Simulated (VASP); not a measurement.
Write the native input for VASP 6.6.1 that does the following.

```
Task                   : single point
Functional             : PBE
Potentials or basis    : VASP PAW PBE potentials, release 64 (K_sv, I)
Cutoff                 : 500 eV
k mesh                 : 6 × 6 × 6
Occupations            : gaussian, width 0.02 eV
Spin                   : no spin polarisation
Dipole correction      : no
Further INCAR settings : ALGO = Normal; EDIFF = 1e-06; NBANDS = 15
```

The structure of KI lies in POSCAR:

```
KI
1.0
    0.0000000000      3.5910305979      3.5910305979
    3.5910305979      0.0000000000      3.5910305979
    3.5910305979      3.5910305979      0.0000000000
K I
1 1
Direct
    0.0000000000      0.0000000000      0.0000000000
    0.5000000000      0.5000000000      0.5000000000
```

These files were run (other wordings do the same):

INCAR

```
SYSTEM = KI
ALGO     = Normal         ! electronic algorithm
EDIFF    = 1E-6           ! SCF threshold, eV
ENCUT    = 500            ! plane-wave cutoff, eV
GGA      = PE             ! functional
GGA_COMPAT= .FALSE.      
ISIF     = 2              ! what is computed and relaxed
ISMEAR   = 0              ! smearing method
LASPH    = .TRUE.         ! aspherical terms in the spheres
LCHARG   = .FALSE.        ! write CHGCAR
LREAL    = .FALSE.        ! projectors in reciprocal space
LWAVE    = .FALSE.        ! write WAVECAR
NBANDS   = 15             ! bands
NELM     = 120            ! most SCF steps
PREC     = Accurate       ! precision mode
SIGMA    = 0.02           ! smearing width, eV
```

KPOINTS

```
k-points
0
G
  6 6 6
  0 0 0
```

Potentials or basis: VASP PAW PBE potentials, release 64 (K_sv, I).

Run with:

```console
$ cat potpaw_PBE.64/K_sv/POTCAR potpaw_PBE.64/I/POTCAR > POTCAR
$ mpirun -np 1 vasp_std > vasp.out
```

It gave:

| Quantity | Value |
| --- | --- |
| Pressure | 0.0 GPa |
| Band gap on the k mesh | 3.85 eV |

Caveat: spin-orbit coupling is left out, which moves the levels of the heavy elements.

It took 24 s on 1 thread of Intel Xeon 8481C, with other jobs on the host, peak memory 0.24 GiB.
